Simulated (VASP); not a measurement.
Runs of VASP 6.6.1 on Pd. The structure is cubic, space group Fm-3m (No. 225). Conventional cell: a = 3.893 Å, b = 3.893 Å, c = 3.893 Å, α = 90.00°, β = 90.00°, γ = 90.00°. Pd (site symmetry m-3m) has 12 Pd at 2.75 Å within 3.6 Å. 

```csv
k mesh,gap on the mesh (eV),pressure (GPa)
14 × 14 × 14,none,7.1
24 × 24 × 24,none,6.8
12 × 12 × 12,none,(a)
8 × 8 × 8,none,7.7
```

Alike in all rows: task single point; level PBE; potentials or basis VASP PAW PBE potentials, release 64 (Pd); no spin polarisation; cell as given; cutoff (eV) 500; smearing gaussian 0.1 eV.

Q: Fill in the values left out.

A: (a) 6.6.

Caveats: the cell stands under pressure.

A k mesh can miss the band edges, and the runs leave out spin-orbit coupling on Pd.

A gap of «none» marks levels without a gap at the run's occupations.

Run times: 4 timed runs behind this (PBE single point) needed 2.8 to 21 s of wall time each, on one MPI rank of Intel Xeon 8481C. Launch command: `mpirun -np 1 vasp_std > vasp.out`. The hosts were shared with other jobs, which can slow a run.
